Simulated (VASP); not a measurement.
Here is a VASP 6.6.1 calculation.

The input INCAR:

```
PREC = Accurate
ENCUT = 500
EDIFF = 1E-7
ISMEAR = -1
SIGMA = 0.08
LREAL = False
LASPH = True
NELM = 120
ALGO = Normal
ISIF = 3
LWAVE = False
LCHARG = False
IBRION = 2
NSW = 32
EDIFFG = -0.005
PSTRESS = 1300.0
GGA_COMPAT = False
NELMIN = 4
```

File KPOINTS:

```
regular mesh
0
Gamma
  17 17 17
```

POSCAR

```
Ir
1.0
    2.3270905956      0.0000000000      0.0000000000
    0.0000000000      2.3270905956      0.0000000000
    0.0000000000      0.0000000000      2.3270905956
Ir
1
Direct
    0.0000000000      0.0000000000      0.0000000000
```

Potentials or basis: VASP PAW LDA potentials, release 64 (Ir).

Run with:

```console
$ cat potpaw_LDA.64/Ir/POTCAR > POTCAR
$ mpirun -np 1 vasp_std > vasp.out
```

Task: Estimate the space group after relaxing (to 0.1 Å).

Result: Pm-3m (No. 221).

Task: What does it give for the relaxed cell?

Result: a = 2.329 Å, b = 2.329 Å, c = 2.329 Å, α = 90.00°, β = 90.00°, γ = 90.00°.

Task: What does it give for the band gap on the k mesh?

Result: Zero (an odd number of electrons rules out a gap without spin polarisation).

Task: Estimate the relaxed volume.

Result: 12.64 Å³/atom.

Step by step:
| step | energy change (eV) | largest force (eV/Å) | pressure (GPa) | volume (Å³) |
| --- | --- | --- | --- | --- |
| 1 | 0.0000 | 0.0000 | 132.39 | 12.60 |
| 2 | -0.2618 | 0.0000 | 110.99 | 12.95 |
| 3 | -0.0302 | 0.0000 | 129.97 | 12.64 |

Caveat: the cell is relaxed towards a set pressure, so the run minimises the enthalpy, not the energy; spin-orbit coupling is left out, which moves the levels of the heavy elements.

Run time: the LDA cell relaxation behind this needed 28 s of wall time on one MPI rank of Intel Xeon 8481C. The host was shared with other jobs, which can slow a run.
